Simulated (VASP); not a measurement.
# KTaO3 (Pm-3m) in VASP: elastic constants with PBE

Aim: the elastic constants of KTaO3 with PBE.

Everything below comes from runs of VASP 6.6.1. Logs are shortened: lines on timing, memory, paths and dates and some standing lists are left out, and cuts for length are marked.

### Step 1. The cell of the first run

Symmetry: Pm-3m, No. 221, cubic system. Conventional cell: a = 3.988 Å, b = 3.988 Å, c = 3.988 Å, α = 90.00°, β = 90.00°, γ = 90.00°. Within 3.7 Å of K (site symmetry m-3m) lie 12 O at 2.82 Å and 8 Ta at 3.45 Å. Ta (site symmetry m-3m) has 6 O at 1.99 Å within 2.6 Å. O (site symmetry 4/mmm) has 2 Ta at 1.99 Å within 2.6 Å.

### Step 2. Elastic constants, PBE

INCAR

```
  PREC = Accurate
  ENCUT = 600
  EDIFF = 1E-8
  ISMEAR = -1
  SIGMA = 0.02
  LREAL = False
  LASPH = True
  NELM = 60
  ALGO = Normal
  ISIF = 3
  LWAVE = False
  LCHARG = True
  GGA = PE
  IBRION = 6
  NFREE = 2
  POTIM = 0.015
  NSW = 1
```

KPOINTS

```
Automatic mesh
0
Gamma
  6 6 6
```

POSCAR

```
KTaO3
1.0
    3.9883000000      0.0000000000      0.0000000000
    0.0000000000      3.9883000000      0.0000000000
    0.0000000000      0.0000000000      3.9883000000
K Ta O
1 1 3
Direct
    0.5000000000      0.5000000000      0.5000000000
    0.0000000000      0.0000000000      0.0000000000
    0.5000000000      0.0000000000      0.0000000000
    0.0000000000      0.5000000000      0.0000000000
    0.0000000000      0.0000000000      0.5000000000
```

Potentials or basis: VASP PAW PBE potentials, release 64 (K_sv, Ta_pv, O).

Started as:

```sh
$ cat potpaw_PBE.64/K_sv/POTCAR potpaw_PBE.64/Ta_pv/POTCAR potpaw_PBE.64/O/POTCAR > POTCAR
$ mpirun -np 1 vasp_std > vasp.out
```

OUTCAR:

```text
PREC = Accurate
   ENCUT = 600
   EDIFF = 1E-8
   ISMEAR = -1
   LREAL = False
   LASPH = True
   NELM = 60
   ISIF = 3
   GGA = PE
   IBRION = 6
   NFREE = 2
   POTIM = 0.015
   NSW = 1

 ion  position               nearest neighbor table
   1  0.500  0.500  0.500-   3 2.82   4 2.82   5 2.82   3 2.82   4 2.82   3 2.82   5 2.82   3 2.82
                             4 2.82   5 2.82   4 2.82   5 2.82   2 3.45   2 3.45   2 3.45   2 3.45
   2  0.000  0.000  0.000-   3 1.99   4 1.99   5 1.99   5 1.99   4 1.99   3 1.99   1 3.45   1 3.45
                             1 3.45   1 3.45   1 3.45   1 3.45   1 3.45   1 3.45
   3  0.500  0.000  0.000-   2 1.99   2 1.99   1 2.82   1 2.82   1 2.82   1 2.82
   4  0.000  0.500  0.000-   2 1.99   2 1.99   1 2.82   1 2.82   1 2.82   1 2.82
   5  0.000  0.000  0.500-   2 1.99   2 1.99   1 2.82   1 2.82   1 2.82   1 2.82

  LATTYP: Found a simple cubic cell.
 ALAT       =     3.9883000000

  Lattice vectors:

 A1 = (   3.9883000000,   0.0000000000,   0.0000000000)
 A2 = (   0.0000000000,   3.9883000000,   0.0000000000)
 A3 = (   0.0000000000,   0.0000000000,   3.9883000000)

Analysis of symmetry for initial positions (statically):
=====================================================================
 Subroutine PRICEL returns:
 Original cell was already a primitive cell.

 Routine SETGRP: Setting up the symmetry group for a
 simple cubic supercell.

 Subroutine GETGRP returns: Found 48 space group operations
 (whereof 48 operations were pure point group operations)
 out of a pool of 48 trial point group operations.

The static configuration has the point symmetry O_h .

Analysis of symmetry for dynamics (positions and initial velocities):
=====================================================================
 Subroutine PRICEL returns:
 Original cell was already a primitive cell.

 Routine SETGRP: Setting up the symmetry group for a
 simple cubic supercell.

 Subroutine GETGRP returns: Found 48 space group operations
[... 994 lines left out ...]

  FORCE on cell =-STRESS in cart. coord.  units (eV):
  Direction    XX          YY          ZZ          XY          YZ          ZX
  --------------------------------------------------------------------------------------
  -------------------------------------------------------------------------------------
  Total        2.3337346      2.3378784      2.3383402      0.0000000      0.0000000      0.0000000
  in kB       58.9384333     59.0430861     59.0547494      0.0000000      0.0000000      0.0000000
  external PRESSURE =      59.0120896 kB  Pullay stress =       0.0000000 kB
[... 20 lines left out ...]
  FREE ENERGIE OF THE ION-ELECTRON SYSTEM (eV)
  ---------------------------------------------------
  free  energy   TOTEN  =       -41.0366547578 eV

  energy  without entropy=      -41.0366547578  energy(sigma->0) =      -41.03665476

 INTERNAL STRAIN TENSORS FROM STRAINED CELLS
 ============================================

 INTERNAL STRAIN TENSOR FOR ION    1 for displacements in x,y,z  (eV/Angst):
          X           Y           Z          XY          YZ          ZX
  --------------------------------------------------------------------------------
  x     0.00000     0.00000     0.00000     0.00000     0.00000    -0.00000
  y     0.00000     0.00000     0.00000    -0.00000     0.00000     0.00000
  z     0.00000     0.00000     0.00000     0.00000     0.00000     0.00000

 INTERNAL STRAIN TENSORS FROM DISPLACED ATOMS
 ============================================

 INTERNAL STRAIN TENSOR FOR ION    1 for displacements in x,y,z  (eV/Angst):
          X           Y           Z          XY          YZ          ZX
  --------------------------------------------------------------------------------
  x     0.00000     0.00000     0.00000     0.00000     0.00000     0.00000
  y     0.00000     0.00000     0.00000     0.00000     0.00000     0.00000
  z     0.00000     0.00000     0.00000     0.00000     0.00000     0.00000

 INTERNAL STRAIN TENSOR FOR ION    5 for displacements in x,y,z  (eV/Angst):
          X           Y           Z          XY          YZ          ZX
  --------------------------------------------------------------------------------
  x     0.00000     0.00000     0.00000     0.00000     0.00000     0.00000
  y     0.00000     0.00000     0.00000     0.00000     0.00000     0.00000
  z     0.00000     0.00000     0.00000     0.00000     0.00000     0.00000

 Eigenvectors and eigenvalues of the dynamical matrix
 ----------------------------------------------------

   1 f  =   16.354087 THz   102.755758 2PiTHz  545.513615 cm-1    67.635038 meV
             X         Y         Z           dx          dy          dz
      1.994150  1.994150  1.994150     0.000000    0.000000   -0.004163
      0.000000  0.000000  0.000000    -0.000000   -0.000000   -0.027013
      1.994150  0.000000  0.000000     0.000000   -0.000000   -0.375251
      0.000000  1.994150  0.000000    -0.000000    0.000000   -0.375251
      0.000000  0.000000  1.994150    -0.000000   -0.000000    0.847128
[... 105 lines left out ...]
  15 f/i=    0.007710 THz     0.048440 2PiTHz    0.257162 cm-1     0.031884 meV
             X         Y         Z           dx          dy          dz
      1.994150  1.994150  1.994150    -0.190834    0.331647   -0.002333
      0.000000  0.000000  0.000000    -0.409066    0.710909   -0.005002
      1.994150  0.000000  0.000000    -0.122458    0.212790   -0.001497
      0.000000  1.994150  0.000000    -0.122442    0.212818   -0.001497
      0.000000  0.000000  1.994150    -0.122442    0.212790   -0.001497

--------------------------------------------------------------------------------------------------------

 ELASTIC MODULI CONTR FROM IONIC RELAXATION (kBar)
 Direction    XX          YY          ZZ          XY          YZ          ZX
 --------------------------------------------------------------------------------
 XX           0.0000      0.0000      0.0000      0.0000      0.0000      0.0000
 YY           0.0000      0.0000      0.0000      0.0000      0.0000      0.0000
 ZZ           0.0000      0.0000      0.0000      0.0000      0.0000      0.0000
 XY           0.0000      0.0000      0.0000      0.0000      0.0000      0.0000
 YZ           0.0000      0.0000      0.0000      0.0000      0.0000      0.0000
 ZX           0.0000      0.0000      0.0000      0.0000      0.0000      0.0000
 --------------------------------------------------------------------------------

 TOTAL ELASTIC MODULI (kBar)
 Direction    XX          YY          ZZ          XY          YZ          ZX
 --------------------------------------------------------------------------------
 XX        4662.7565    802.8325    802.8325     -0.0000      0.0000     -0.0000
 YY         802.8325   4662.7565    802.8325      0.0000     -0.0000      0.0000
 ZZ         802.8325    802.8325   4662.7565     -0.0000      0.0000      0.0000
 XY          -0.0000      0.0000     -0.0000   1005.0358      0.0000      0.0000
 YZ           0.0000     -0.0000      0.0000      0.0000   1005.0358      0.0000
 ZX          -0.0000      0.0000      0.0000      0.0000      0.0000   1005.0358
 --------------------------------------------------------------------------------
```

OSZICAR:

```text
N       E                     dE             d eps       ncg     rms          rms(c)
DAV:   1     0.366271463434E+03    0.36627E+03   -0.22957E+04   920   0.184E+03
DAV:   2    -0.283084632132E+02   -0.39458E+03   -0.38853E+03  1146   0.482E+02
DAV:   3    -0.486505433519E+02   -0.20342E+02   -0.20293E+02  1197   0.108E+02
DAV:   4    -0.495923006935E+02   -0.94176E+00   -0.94089E+00  1652   0.144E+01
[... 264 lines left out ...]
DAV:   5    -0.410366547352E+02   -0.19405E-05   -0.27629E-05  3508   0.319E-02    0.150E-02
DAV:   6    -0.410366550514E+02   -0.31621E-06   -0.39949E-06  3735   0.159E-02    0.472E-03
DAV:   7    -0.410366547161E+02    0.33526E-06   -0.15220E-06  3722   0.889E-03    0.107E-03
DAV:   8    -0.410366547570E+02   -0.40874E-07   -0.36669E-07  3560   0.366E-03    0.101E-03
DAV:   9    -0.410366547578E+02   -0.76716E-09   -0.36366E-08  3386   0.142E-03
  21 F= -.41036655E+02 E0= -.41036655E+02  d E =-.883781E-11
```

stdout:

```text
POSCAR found type information on POSCAR K TaO
 POSCAR found :  3 types and       5 ions
 scaLAPACK will be used
 LDA part: xc-table for (Slater+PW92), standard interpolation
 POSCAR, INCAR and KPOINTS ok, starting setup
 FFT: planning ... GRIDC
 FFT: planning ... GRID_SOFT
 FFT: planning ... GRID
 WAVECAR not read
 entering main loop
 Found     4 degrees of freedom:
 Adding 6 more for cell shape distortion
 Finite differences POTIM= 0.01500 DOF=  10
 bond charge predicted
 Finite differences progress:
 bond charge predicted
 Finite differences progress:
 bond charge predicted
 Finite differences progress:
 bond charge predicted
 Finite differences progress:
 bond charge predicted
 Finite differences progress:
 bond charge predicted
 Finite differences progress:
 bond charge predicted
 Finite differences progress:
 bond charge predicted
 Finite differences progress:
 bond charge predicted
 Finite differences progress:
 bond charge predicted
 Finite differences progress:
 bond charge predicted
 Finite differences progress:
 bond charge predicted
 Finite differences progress:
 bond charge predicted
 Finite differences progress:
 bond charge predicted
 Finite differences progress:
 bond charge predicted
 Finite differences progress:
 bond charge predicted
 Finite differences progress:
 bond charge predicted
 Finite differences progress:
 bond charge predicted
 Finite differences progress:
 bond charge predicted
 Finite differences progress:
 bond charge predicted
 Finite differences progress:
```

It took 7.4 min on 1 thread of Intel Xeon 6975P-C (Granite Rapids), shared host; peak memory 0.37 GiB.

What came out:

```
Elastic constants C11, C12, C44                         : 472, 86, 101 GPa
Voigt bulk modulus                                      : 215 GPa
Highest phonon frequency at Γ, LO-TO splitting left out : 546 cm⁻¹
```

Phonon frequencies in cm⁻¹ (negative: imaginary):
| q point | frequencies |
| --- | --- |
| (0.000, 0.000, 0.000) | 0 0 0 91 91 91 192 192 192 257 257 257 546 546 546 |

Elastic tensor in Voigt notation (GPa, in the Cartesian axes of the cell as first typed):
```
472  86  86   0   0   0
 86 472  86   0   0   0
 86  86 472   0   0   0
  0   0   0 101   0   0
  0   0   0   0 101   0
  0   0   0   0   0 101
```

Clamped-ion elastic tensor (GPa):
```
472  86  86   0   0   0
 86 472  86   0   0   0
 86  86 472   0   0   0
  0   0   0 101   0   0
  0   0   0   0 101   0
  0   0   0   0   0 101
```

Pressure term: the cell is under a pressure of 5.9 GPa, the mean of the first three numbers on OUTCAR's first "in kB" line. That line isn't among those quoted here. With IBRION = 6, VASP's tables follow a convention in which the nine constants of the upper-left block (C11, C12, …, C33) lack the cell's pressure, while stability, moduli and sound speeds follow from the slopes of stress against strain, which include it. So 5.9 GPa was added to those nine, and the others, such as C44, are unchanged. That makes C11 472 GPa in place of 466, and the Voigt bulk modulus 215 GPa in place of 209. The table in the OUTCAR excerpt is as VASP printed it.

Caveat: the cell is under stress, which shifts elastic constants; spin-orbit coupling is left out, which moves the levels of the heavy elements.
